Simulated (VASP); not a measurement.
W:

```
W
1.0
    -1.58500    1.58500    1.58500
     1.58500   -1.58500    1.58500
     1.58500    1.58500   -1.58500
W
1
Direct
  0.00000 0.00000 0.00000
```

- Program: VASP 6.6.1
- Task: relaxation of cell and atoms
- Functional: PBEsol
- Potentials or basis: VASP PAW PBE potentials, release 64 (W_sv)
- Cutoff: 600 eV
- k mesh: 24 × 24 × 24
- Occupations: gaussian, width 0.1 eV
- Spin: no spin polarisation

At the start: pressure -4.0 GPa; volume 15.93 Å³/atom.

Question: Where does the relaxation end?

Answer: Over 4 steps the energy falls by 2.6 meV/atom and the volume is 15.72 Å³/atom (-1.3 %); space group Im-3m (No. 229, to 0.1 Å) before and after.

Step by step:
| step | energy change (eV) | largest force (eV/Å) | pressure (GPa) | volume (Å³) |
| --- | --- | --- | --- | --- |
| 1 | 0.0000 | 0.0000 | -3.97 | 15.93 |
| 2 | 0.0305 | 0.0000 | 15.94 | 15.03 |
| 3 | -0.0026 | 0.0000 | -0.16 | 15.73 |
| 4 | -0.0026 | 0.0000 | 0.00 | 15.72 |

Final structure:
```yaml
crystal:
  lattice:
    - [-1.57816, 1.57816, 1.57816]
    - [1.57816, -1.57816, 1.57816]
    - [1.57816, 1.57816, -1.57816]
  atoms:
    - { symbol: W, position: [0.00000, 0.00000, 0.00000] }
```

Caveat: the PAW data sets were made with another functional, which shifts forces and pressure a little.

Timing: the PBEsol cell relaxation behind this took 70 s (wall time) on one MPI rank of Intel Xeon 6975P-C (Granite Rapids). Command: `mpirun -np 1 vasp_std > vasp.out`. The host was shared with other jobs.
